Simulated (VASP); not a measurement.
# Cd3Se (I4/mmm) in VASP: a series of runs

Runs on Cd3Se. Level: PBEsol. Tasks: single point.

Program: VASP 6.6.1. These are calculated values, not measurements. Logs are shortened: lines on timing, memory, paths and dates and some standing lists are left out, and cuts for length are marked.

## 1. The cell of the first run

The structure is tetragonal, space group I4/mmm (No. 139). Conventional cell: a = 4.082 Å, b = 4.082 Å, c = 12.174 Å, α = 90.00°, β = 90.00°, γ = 90.00°. Within 3.8 Å of Cd (site symmetry 4/mmm) lie 4 Se at 2.89 Å and 8 Cd at 3.66 Å. Cd (site symmetry -4m2) has 8 Cd at 2.89 to 3.66 Å and 4 Se at 3.66 Å within 3.8 Å. Se (site symmetry 4/mmm) has 12 Cd at 2.89 to 3.66 Å within 3.8 Å.

## 2. Single point, PBEsol

INCAR reads:

```
SYSTEM = Cd3Se
PREC = Accurate ; ENCUT = 520
EDIFF = 1E-7 ; ISMEAR = -1
SIGMA = 0.05 ; LREAL = .FALSE.
LASPH = .TRUE. ; NELM = 80
ALGO = Normal ; ISIF = 2
LWAVE = .FALSE. ; LCHARG = .FALSE.
GGA = PS ; NBANDS = 29
```

KPOINTS reads:

```
regular mesh
0
G
  9 9 9
  0 0 0
```

POSCAR reads:

```
Cd3Se
1.0
   -2.0409530000      2.0409530000      6.0870800000
    2.0409530000     -2.0409530000      6.0870800000
    2.0409530000      2.0409530000     -6.0870800000
Cd Se
3 1
Direct
    0.5000000000      0.5000000000      0.0000000000
    0.2500000000      0.7500000000      0.5000000000
    0.7500000000      0.2500000000      0.5000000000
    0.0000000000      0.0000000000      0.0000000000
```

Potentials or basis: VASP PAW PBE potentials, release 64 (Cd, Se).

The run is started by

```sh
$ cat potpaw_PBE.64/Cd/POTCAR potpaw_PBE.64/Se/POTCAR > POTCAR
$ mpirun -np 1 vasp_std > vasp.out
```

OUTCAR:

```text
SYSTEM = Cd3Se
   PREC = Accurate
   ENCUT = 520
   EDIFF = 1E-7
   ISMEAR = -1
   LREAL = .FALSE.
   LASPH = .TRUE.
   NELM = 80
   ISIF = 2
   GGA = PS

 ion  position               nearest neighbor table
   1  0.500  0.500  0.000-   4 2.89   4 2.89   4 2.89   4 2.89   3 3.66   2 3.66   3 3.66   3 3.66
                             2 3.66   2 3.66   3 3.66   2 3.66
   2  0.250  0.750  0.500-   3 2.89   3 2.89   3 2.89   3 2.89   1 3.66   1 3.66   1 3.66   1 3.66

   3  0.750  0.250  0.500-   2 2.89   2 2.89   2 2.89   2 2.89   1 3.66   1 3.66   1 3.66   1 3.66

   4  0.000  0.000  0.000-   1 2.89   1 2.89   1 2.89   1 2.89

  LATTYP: Found a body centered tetragonal cell.
 ALAT       =     4.0819060000
 C/A-ratio  =     2.9824694640

  Lattice vectors:

 A1 = (  -2.0409530000,   2.0409530000,   6.0870800000)
 A2 = (   2.0409530000,  -2.0409530000,   6.0870800000)
 A3 = (   2.0409530000,   2.0409530000,  -6.0870800000)

Analysis of symmetry for initial positions (statically):
=====================================================================
 Subroutine PRICEL returns:
 Original cell was already a primitive cell.

 Routine SETGRP: Setting up the symmetry group for a
 body centered tetragonal supercell.

 Subroutine GETGRP returns: Found 16 space group operations
 (whereof 16 operations were pure point group operations)
 out of a pool of 16 trial point group operations.

The static configuration has the point symmetry D_4h.

Analysis of symmetry for dynamics (positions and initial velocities):
=====================================================================
 Subroutine PRICEL returns:
 Original cell was already a primitive cell.

 Routine SETGRP: Setting up the symmetry group for a
 body centered tetragonal supercell.

 Subroutine GETGRP returns: Found 16 space group operations
 (whereof 16 operations were pure point group operations)
 out of a pool of 16 trial point group operations.

The dynamic configuration has the point symmetry D_4h.

 Subroutine INISYM returns: Found 16 space group operations
 (whereof 16 operations are pure point group operations),
 and found     1 'primitive' translations

----------------------------------------------------------------------------------------

                                     Primitive cell

  volume of cell :     101.4227

  direct lattice vectors                    reciprocal lattice vectors
    -2.040953000  2.040953000  6.087080000     0.000000000  0.244983593  0.082141191
     2.040953000 -2.040953000  6.087080000     0.244983593  0.000000000  0.082141191
     2.040953000  2.040953000 -6.087080000     0.244983593  0.244983593  0.000000000

  length of vectors
     6.736729267  6.736729267  6.736729267     0.258387570  0.258387570  0.346459120

  position of ions in fractional coordinates (direct lattice)
     0.500000000  0.500000000  0.000000000
     0.250000000  0.750000000  0.500000000
     0.750000000  0.250000000  0.500000000
     0.000000000  0.000000000  0.000000000

  ion indices of the primitive-cell ions
   primitive index   ion index
                 1           1
                 2           2
                 3           3
                 4           4

----------------------------------------------------------------------------------------

 KPOINTS: regular mesh

Automatic generation of k-mesh.
 Grid dimensions read from file:
 generate k-points for:    9    9    9

 Generating k-lattice:

  Cartesian coordinates                     Fractional coordinates (reciprocal lattice)
     0.000000000  0.027220399  0.009126799     0.111111111 -0.000000000  0.000000000
     0.027220399  0.000000000  0.009126799    -0.000000000  0.111111111  0.000000000
     0.027220399  0.027220399  0.000000000     0.000000000  0.000000000  0.111111111

  Length of vectors
     0.028709730  0.028709730  0.038495458

  Shift w.r.t. Gamma in fractional coordinates (k-lattice)
     0.000000000  0.000000000  0.000000000

 Subroutine IBZKPT returns following result:
 ===========================================

 Found     75 irreducible k-points:

 Following reciprocal coordinates:
            Coordinates               Weight
  0.000000  0.000000  0.000000      1.000000
  0.111111  0.000000 -0.000000      8.000000
  0.222222  0.000000  0.000000      8.000000
  0.333333  0.000000 -0.000000      8.000000
  0.444444  0.000000  0.000000      8.000000
  0.111111  0.111111 -0.000000      8.000000
[... 16 lines left out ...]
 -0.333333  0.333333  0.000000      4.000000
  0.444444  0.444444  0.000000      8.000000
 [... further k-points ...]
   k-points           NKPTS =     75   k-points in BZ     NKDIM =     75   number of bands    NBANDS=     29
   number of dos      NEDOS =    301   number of ions     NIONS =      4
   total plane-waves  NPLWV = 125000
   dimension x,y,z NGX =    50 NGY =   50 NGZ =   50
   dimension x,y,z NGXF=   100 NGYF=  100 NGZF=  100
   ions per type =               3   1
   NGX,Y,Z   is equivalent  to a cutoff of  12.34, 12.34, 12.34 a.u.
   NGXF,Y,Z  is equivalent  to a cutoff of  24.68, 24.68, 24.68 a.u.
 SYSTEM =  Cd3Se
   PREC   = accura    normal or accurate (medium, high low for compatibility)
   ISTART =      0    job   : 0-new  1-cont  2-samecut
   ICHARG =      2    charge: 1-file 2-atom 10-const
   ISPIN  =      1    spin polarized calculation?
   LNONCOLLINEAR =      F non collinear calculations
   LSORBIT =      F    spin-orbit coupling
   LASPH  =      T    aspherical Exc in radial PAW
   ENCUT  =  520.0 eV  38.22 Ry    6.18 a.u.  12.53 12.53 12.53*2*pi/ulx,y,z
   NELM   =     80;   NELMIN=  2; NELMDL= -5     # of ELM steps
   EDIFF  = 0.1E-06   stopping-criterion for ELM
   LREAL  =      F    real-space projection
   EDIFFG = 0.1E-05   stopping-criterion for IOM
   NSW    =      0    number of steps for IOM
   IBRION =     -1    ionic relax: 0-MD 1-quasi-New 2-CG
   NFREE  =      0    steps in history (QN), initial steepest desc. (CG)
   ISIF   =      2    stress and relaxation
   ISYM   =      2    0-nonsym 1-usesym 2-fastsym
   POTIM  = 0.5000    time-step for ionic-motion
   TEBEG  =    0.0;   TEEND  =   0.0 temperature during run
   PSTRESS=    0.0 pullay stress
   NELECT =      42.0000    total number of electrons
   NUPDOWN=      -1.0000    fix difference up-down
   EMIN   =  10.00;   EMAX   =-10.00  energy-range for DOS
   EFERMI =   0.00;   METHOD = LEGACY
   ISMEAR =    -1;   SIGMA  =   0.05  broadening in eV -4-tet -1-fermi 0-gaus
   EFERMI_NEDOS =   21; number of points for ismear=-14 and -15
   IALGO  =     38    algorithm
   IMIX   =      4    mixing-type and parameters
     AMIX     =   0.40;   BMIX     =  1.00
     AMIX_MAG =   1.60;   BMIX_MAG =  1.00
  volume/ion in A,a.u.               =      25.36       171.11
  Fermi-wavevector in a.u.,A,eV,Ry     =   1.220243  2.305925 20.258973  1.488993
  Thomas-Fermi vector in A             =   2.355467
   LORBIT       =      0    0 simple, 1 ext, 2 COOP (PROOUT), +10 PAW based schemes
   GGA     = PS    functional components
   LHFCALC =     F    Hartree Fock is set to
   AEXX    =    0.0000 exact exchange contribution
   IVDW    =     0    specifies the selected vdW correction
   LEPSILON=     F    determine dielectric tensor
   LRPA    =     F    only Hartree local field effects (RPA)
 non-spin polarized calculation
  energy-cutoff  :      520.00
  volume of cell :      101.42
 maximum number of plane-waves:      2767
 NGX is ok and might be reduce to    50

 number of electron      41.9999997 magnetization

 Free energy of the ion-electron system (eV)
  ---------------------------------------------------
  ext. energy  EPLUGINS =         0.00000000
  ---------------------------------------------------
  free energy    TOTEN  =        -7.43132676 eV

  energy without entropy =       -7.42285966  energy(sigma->0) =       -7.42709321

 E-fermi :   1.8675     XC(G=0): -10.1318

 val. band max:        1.8594000924   @ k =  -0.1111  -0.3333   0.1111
 cond. band min:       1.8733851790   @ k =  -0.1111  -0.2222   0.1111
 fundamental gap:      0.0139850866
 Fermi energy:         1.8675420731

 k-point     1 :       0.0000    0.0000    0.0000
  band No.  band energies     occupation
      1     -11.0189      2.00000
      2      -7.5649      2.00000
      3      -7.3075      2.00000
      4      -7.1584      2.00000
      5      -6.7623      2.00000
      6      -6.7623      2.00000
[... 21 lines left out ...]
     28      10.2562      0.00000
     29      10.2562      0.00000

 k-point     2 :       0.1111    0.0000   -0.0000
  band No.  band energies     occupation
      1     -10.9701      2.00000
      2      -7.5186      2.00000
      3      -7.2628      2.00000
      4      -7.1120      2.00000
      5      -6.7602      2.00000
      6      -6.7510      2.00000
[... 21 lines left out ...]
     28       9.6014      0.00000
     29       9.8632      0.00000

 k-point     3 :       0.2222    0.0000    0.0000
  band No.  band energies     occupation
      1     -10.8401      2.00000
      2      -7.3816      2.00000
      3      -7.1356      2.00000
      4      -6.9884      2.00000
      5      -6.7490      2.00000
      6      -6.7225      2.00000
[... 21 lines left out ...]
     28       9.5638      0.00000
     29       9.8352      0.00000

 k-point     4 :       0.3333    0.0000   -0.0000
  band No.  band energies     occupation
      1     -10.6784      2.00000
      2      -7.1611      2.00000
      3      -6.9471      2.00000
      4      -6.8351      2.00000
      5      -6.7265      2.00000
      6      -6.7086      2.00000
[... 21 lines left out ...]
     28       8.5241      0.00000
     29       9.9973      0.00000

 k-point     5 :       0.4444    0.0000    0.0000
  band No.  band energies     occupation
      1     -10.5631      2.00000
      2      -6.8722      2.00000
      3      -6.8006      2.00000
      4      -6.7281      2.00000
      5      -6.7168      2.00000
      6      -6.6581      2.00000
[... 21 lines left out ...]
     28       8.8227      0.00000
     29       9.1073      0.00000
[... 510 lines left out ...]
     28       9.8537      0.00000
     29      10.6638      0.00000

 k-point    22 :      -0.4444    0.3333   -0.0000
  band No.  band energies     occupation
      1     -10.5601      2.00000
      2      -7.2056      2.00000
      3      -7.0647      2.00000
      4      -6.9164      2.00000
      5      -6.8487      2.00000
      6      -6.6088      2.00000
[... 21 lines left out ...]
     28       9.5849      0.00000
     29      10.5540      0.00000

 k-point    23 :      -0.3333    0.3333    0.0000
  band No.  band energies     occupation
      1     -10.5881      2.00000
      2      -7.2772      2.00000
      3      -6.9049      2.00000
      4      -6.8711      2.00000
      5      -6.7636      2.00000
      6      -6.6814      2.00000
[... 21 lines left out ...]
     28       8.7621      0.00000
     29      10.5558      0.00000

 k-point    24 :       0.4444    0.4444    0.0000
  band No.  band energies     occupation
      1     -10.5579      2.00000
      2      -7.2294      2.00000
      3      -7.1807      2.00000
      4      -6.9472      2.00000
      5      -6.9142      2.00000
      6      -6.6229      2.00000
[... 21 lines left out ...]
     28      10.4629      0.00000
     29      10.9402      0.00000

 [... further k-points ...]

------------------------ aborting loop because EDIFF is reached ----------------------------------------

  FORCE on cell =-STRESS in cart. coord.  units (eV):
  Direction    XX          YY          ZZ          XY          YZ          ZX
  --------------------------------------------------------------------------------------
  -------------------------------------------------------------------------------------
  Total       -2.6893435     -2.6893435     -1.2371654      0.0000000      0.0000000      0.0000000
  in kB      -42.4836520    -42.4836520    -19.5435443      0.0000000      0.0000000      0.0000000
  external PRESSURE =     -34.8369494 kB  Pullay stress =       0.0000000 kB

 VOLUME and BASIS-vectors are now :
 -----------------------------------------------------------------------------
  energy-cutoff  :      520.00
  volume of cell :      101.42
      direct lattice vectors                 reciprocal lattice vectors
    -2.040953000  2.040953000  6.087080000     0.000000000  0.244983593  0.082141191
     2.040953000 -2.040953000  6.087080000     0.244983593  0.000000000  0.082141191
     2.040953000  2.040953000 -6.087080000     0.244983593  0.244983593  0.000000000

 POSITION                                       TOTAL-FORCE (eV/Angst)
 -----------------------------------------------------------------------------------
      0.00000      0.00000      6.08708         0.000000     -0.000000      0.000000
      2.04095      0.00000      3.04354        -0.000000      0.000000     -0.000000
      0.00000      2.04095      3.04354         0.000000     -0.000000     -0.000000
      0.00000      0.00000      0.00000         0.000000     -0.000000      0.000000
 -----------------------------------------------------------------------------------
    total drift:                               -0.000000      0.000000      0.000000

  FREE ENERGIE OF THE ION-ELECTRON SYSTEM (eV)
  ---------------------------------------------------
  free  energy   TOTEN  =        -7.4313267637 eV

  energy  without entropy=       -7.4228596568  energy(sigma->0) =       -7.42709321
```

Wall time 3.7 min (1 thread of AMD EPYC 9R45 (Zen 5), shared host); peak memory 0.43 GiB.

What came out:

* Free energy: -7.4313 eV
* Pressure: -3.5 GPa
* Band gap on the k mesh: zero (bands 21 and 22 overlap by 1.61 eV)

Stress tensor (GPa, compression positive):
```
-4.25  0.00  0.00
 0.00 -4.25  0.00
 0.00  0.00 -1.95
```

Caveat: the cell stands under tension; the PAW data sets were made with another functional, which shifts forces and pressure a little.

## 3. Single point, PBEsol (25.86 Å³/atom)

This run uses another cell than the first one, of 25.86 Å³/atom.

INCAR reads:

```
SYSTEM = Cd3Se
  PREC = Accurate
  ENCUT = 520
  EDIFF = 1E-6
  ISMEAR = -1
  SIGMA = 0.05
  LREAL = .False.
  LASPH = .True.
  NELM = 100
  ALGO = Normal
  ISIF = 2
  LWAVE = .False.
  LCHARG = .False.
  GGA = PS
  NBANDS = 29
```

KPOINTS reads:

```
regular mesh
0
Gamma
  9 9 9
  0 0 0
```

POSCAR reads:

```
Cd3Se
1.0
   -2.0544696389      2.0544696389      6.1273929629
    2.0544696389     -2.0544696389      6.1273929629
    2.0544696389      2.0544696389     -6.1273929629
Cd Se
3 1
Direct
    0.5000000000      0.5000000000      0.0000000000
    0.2500000000      0.7500000000      0.5000000000
    0.7500000000      0.2500000000      0.5000000000
    0.0000000000      0.0000000000      0.0000000000
```

Potentials or basis: VASP PAW PBE potentials, release 64 (Cd, Se).

The run is started by

```sh
$ cat potpaw_PBE.64/Cd/POTCAR potpaw_PBE.64/Se/POTCAR > POTCAR
$ mpirun -np 1 vasp_std > vasp.out
```

Run time: 3.5 min. Hardware: 1 thread of AMD EPYC 9R45 (Zen 5), shared host; peak memory 0.42 GiB.

It converged, with:

```yaml
Free_energy: -7.3834 eV
Pressure: -4.1 GPa
Band_gap_on_the_k_mesh: zero (bands 21 and 22 overlap by 1.59 eV)
```

Stress tensor (GPa, compression positive):
```
-5.00  0.00  0.00
 0.00 -5.00  0.00
 0.00  0.00 -2.25
```

Levels at points of the mesh, in eV from the Fermi level:
| k point | band 19 | band 20 | band 21 | band 22 | band 23 | band 24 |
| --- | --- | --- | --- | --- | --- | --- |
| (0.00, 0.00, 0.00) | -1.84 | -1.84 | -0.62 | 2.36 | 2.72 | 2.72 |

Caveat: the cell stands under tension; the PAW data sets were made with another functional, which shifts forces and pressure a little.

## 4. Single point, PBEsol (26.37 Å³/atom)

This run uses another cell than the first one, of 26.37 Å³/atom.

INCAR reads:

```
SYSTEM = Cd3Se
PREC = Accurate ; ENCUT = 520
EDIFF = 1E-7 ; ISMEAR = -1
SIGMA = 0.05 ; LREAL = .False.
LASPH = .True. ; NELM = 100
ALGO = Normal ; ISIF = 2
LWAVE = .False. ; LCHARG = .True.
GGA = PS ; LELF = .True.
LVHAR = .True. ; NBANDS = 29
```

KPOINTS reads:

```
Automatic mesh
0
Gamma
  9 9 9
  0 0 0
```

POSCAR reads:

```
Cd3Se
1.0
   -2.0678107247      2.0678107247      6.1671823438
    2.0678107247     -2.0678107247      6.1671823438
    2.0678107247      2.0678107247     -6.1671823438
Cd Se
3 1
Direct
    0.5000000000      0.5000000000      0.0000000000
    0.2500000000      0.7500000000      0.5000000000
    0.7500000000      0.2500000000      0.5000000000
    0.0000000000      0.0000000000      0.0000000000
```

The run is started by

```sh
$ cat potpaw_PBE.64/Cd/POTCAR potpaw_PBE.64/Se/POTCAR > POTCAR
$ mpirun -np 1 vasp_std > vasp.out
```

It took 4.9 min on 1 thread of AMD EPYC 9R45 (Zen 5), shared host; peak memory 0.48 GiB.

The run converged. Its results:

```yaml
Free_energy: -7.3283 eV
Pressure: -4.6 GPa
Band_gap_on_the_k_mesh: zero (bands 21 and 22 overlap by 1.57 eV)
```

Stress tensor (GPa, compression positive):
```
-5.65  0.00  0.00
 0.00 -5.65  0.00
 0.00  0.00 -2.50
```

Levels at points of the mesh, in eV from the Fermi level:
```csv
k point,band 19,band 20,band 21,band 22,band 23,band 24
"(0.00, 0.00, 0.00)",-1.78,-1.78,-0.65,2.34,2.72,2.72
```

Caveat: the cell stands under tension; the PAW data sets were made with another functional, which shifts forces and pressure a little.

## 5. Single point, PBEsol (26.88 Å³/atom)

This run uses another cell than the first one, of 26.88 Å³/atom.

INCAR reads:

```
SYSTEM = Cd3Se
ALGO     = Normal         ! electronic algorithm
EDIFF    = 1E-7           ! SCF threshold, eV
ENCUT    = 520            ! plane-wave cutoff, eV
GGA      = PS             ! functional
ISIF     = 2              ! what is computed and relaxed
ISMEAR   = -1             ! smearing method
LASPH    = .TRUE.         ! aspherical terms in the spheres
LCHARG   = .TRUE.         ! write CHGCAR
LELF     = .TRUE.         ! ELF
LREAL    = .FALSE.        ! projectors in reciprocal space
LVHAR    = .TRUE.       
LWAVE    = .FALSE.        ! write WAVECAR
NBANDS   = 29             ! bands
NELM     = 100            ! most SCF steps
PREC     = Accurate       ! precision mode
SIGMA    = 0.05           ! smearing width, eV
```

KPOINTS reads:

```
k-points
0
G
  9 9 9
  0 0 0
```

POSCAR reads:

```
Cd3Se
1.0
   -2.0809818488      2.0809818488      6.2064648191
    2.0809818488     -2.0809818488      6.2064648191
    2.0809818488      2.0809818488     -6.2064648191
Cd Se
3 1
Direct
    0.5000000000      0.5000000000      0.0000000000
    0.2500000000      0.7500000000      0.5000000000
    0.7500000000      0.2500000000      0.5000000000
    0.0000000000      0.0000000000      0.0000000000
```

The run is started by

```sh
$ cat potpaw_PBE.64/Cd/POTCAR potpaw_PBE.64/Se/POTCAR > POTCAR
$ mpirun -np 1 vasp_std > vasp.out
```

Run time: 4.8 min. Hardware: 1 thread of AMD EPYC 9R45 (Zen 5), shared host; peak memory 0.48 GiB.

It converged, with:

```
Free energy            : -7.2671 eV
Pressure               : -5.1 GPa
Band gap on the k mesh : zero (bands 21 and 22 overlap by 1.55 eV)
```

Stress tensor (GPa, compression positive):
```
-6.22  0.00  0.00
 0.00 -6.22  0.00
 0.00  0.00 -2.72
```

Levels at points of the mesh, in eV from the Fermi level:
| k point | band 19 | band 20 | band 21 | band 22 | band 23 | band 24 |
| --- | --- | --- | --- | --- | --- | --- |
| (0.00, 0.00, 0.00) | -1.73 | -1.73 | -0.67 | 2.33 | 2.71 | 2.71 |

Caveat: the cell stands under tension; the PAW data sets were made with another functional, which shifts forces and pressure a little.

## 6. Summary

| cell | gap on the mesh (eV) | pressure (GPa) |
| --- | --- | --- |
| a = 6.737 Å, angles 144.7, 144.7, 50.7°, 4 atoms | none | -3.5 |
| a = 6.781 Å, angles 144.7, 144.7, 50.7°, 4 atoms | none | -4.1 |
| a = 6.825 Å, angles 144.7, 144.7, 50.7°, 4 atoms | none | -4.6 |
| a = 6.869 Å, angles 144.7, 144.7, 50.7°, 4 atoms | none | -5.1 |

Alike in all rows: task single point; level PBEsol; potentials or basis VASP PAW PBE potentials, release 64 (Cd, Se); no spin polarisation; k mesh 9 × 9 × 9; cutoff (eV) 520; smearing fermi-dirac 0.05 eV.

Caveats: the cell stands under tension; the PAW data sets were made with another functional, which shifts forces and pressure a little.

Absolute energies hang on the potentials; compare differences alone.

The gap in the log of VASP goes by the Fermi energy; the results here count the filled bands.